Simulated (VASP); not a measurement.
Input of a VASP 6.6.1 run:

The input INCAR:

```
SYSTEM = CoO
  PREC = Accurate
  ENCUT = 520
  EDIFF = 1E-6
  ISMEAR = -1
  SIGMA = 0.08
  LREAL = .False.
  LASPH = .True.
  NELM = 150
  ALGO = Normal
  ISIF = 2
  LWAVE = .False.
  LCHARG = .True.
  ISPIN = 2
  MAGMOM = 2 0
  LORBIT = 11
  LMAXMIX = 4
  GGA = PE
  LELF = .True.
  LVHAR = .True.
  NBANDS = 18
```

File KPOINTS:

```
Automatic mesh
0
Gamma
  13 13 13
  0 0 0
```

The input POSCAR:

```
CoO
1.0
    0.0000000000      2.1378424854      2.1378424854
    2.1378424854      0.0000000000      2.1378424854
    2.1378424854      2.1378424854      0.0000000000
Co O
1 1
Direct
    0.0000000000      0.0000000000      0.0000000000
    0.5000000000      0.5000000000      0.5000000000
```

Potentials or basis: VASP PAW PBE potentials, release 64 (Co, O).

Launch:

```bash
$ cat potpaw_PBE.64/Co/POTCAR potpaw_PBE.64/O/POTCAR > POTCAR
$ mpirun -np 1 vasp_std > vasp.out
```

Task: Predict the net moment.

Result: 2.89 μB per cell.

Task: What does it give for the site moments?

Result: Co +2.55; O +0.29 μB.

Caveat: a cell with one magnetic atom can't hold antiferromagnetic order, which such compounds often take.

Time and hardware: the PBE single point behind this (2 atoms in its input) took 31 s of wall time on one MPI rank of Intel Xeon 6975P-C (Granite Rapids). The host was shared, so the time is rough.
